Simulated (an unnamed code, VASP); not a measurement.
One calculation of In, two programs

```
In
1.0
    -1.60199    1.62820    2.47557
     1.62820   -1.60199    2.47557
     1.52605    1.52605   -2.45834
In
1
Direct
  0.00000 0.00000 0.00000
```

Alike in both runs: task single point; functional LDA; k mesh 2 × 2 × 2; occupations fermi-dirac, width 0.1 eV; no spin polarisation.

```csv
,VASP,unnamed code
version,VASP 6.6.1,unnamed code
potentials or method,"VASP PAW LDA potentials, release 64 (In_d), cutoff 520 eV","plane waves (420 eV) with PAW, scalar-relativistic"
valence electrons in the cell,13,13
```

```csv
,VASP,unnamed code,unnamed code less VASP
pressure (GPa),-7.4,-7.4,0.00
"traceless stress, the component that is largest in VASP (GPa)",13.95,13.87,-0.086
```

LDA's correlation is that of Perdew and Zunger in VASP and of Perdew and Wang (1992) in the unnamed code.

The k mesh is coarse, so the values compare programs but aren't converged.

Time and hardware:

- unnamed code: 0.32 s of wall time on 2 threads of an Arm Neoverse V1, started by `dft run input.yaml --threads 2 --pin off --max-ram 5120MiB --backend cpu --events-out ev --progress --plain --runs-dir out`.

Each time is that of a single run on a shared host, so it is rough. A run may also have computed things that aren't shown. The unnamed code was a development build. These times show the scale of the cost.
